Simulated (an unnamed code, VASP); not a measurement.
# Two plane-wave programs on SnO2

```
Sn O
1.0
     1.61882    0.93463    4.29234
    -1.61882    0.93463    4.29234
     0.00000   -1.86926    4.29234
Sn O
1 2
Direct
  0.50000 0.50000 0.50000
  0.24361 0.24361 0.24361
  0.75639 0.75639 0.75639
```

Alike in both runs: functional PBE; dispersion D3(BJ); k mesh 12 × 12 × 12; occupations gaussian, width 0.02 eV; no spin polarisation.

The unnamed code relaxed the structure, and its values are those at the end. VASP's run is a single point on that final structure, the one shown.

|  | VASP | unnamed code |
| --- | --- | --- |
| version | VASP 6.6.1 | unnamed code |
| potentials or method | VASP PAW PBE potentials, release 64 (Sn_d, O) | scalar-relativistic, plane waves, PAW |
| plane-wave cutoff (eV) | 520 | 420 |
| valence electrons in the cell | 26 | 26 |

The unnamed code gave:

```
gap on the k mesh at the Fermi level (eV) : 1.57
least direct gap on the mesh (eV)         : 1.57
pressure (GPa)                            : 0.0
rms of the force components (eV/Å)        : 0.001
```

Question: What did VASP give for the same quantities?

Answer: gap on the k mesh at the Fermi level (eV): 1.55; least direct gap on the mesh (eV): 1.55; pressure (GPa): 0.6; rms of the force components (eV/Å): 0.024.

Time and hardware:

- unnamed code: 3.7 s of wall time on 4 threads of an Arm Neoverse V2, started by `dft run input.yaml --threads 4 --pin off --max-ram 8192MiB --backend cpu --events-out ev --progress --plain --runs-dir out`.

Each run was timed once on a host shared with other jobs, which can slow it. The unnamed code's time covers its whole relaxation, of 2 steps. The unnamed code was a development build. These times show the scale of the cost.
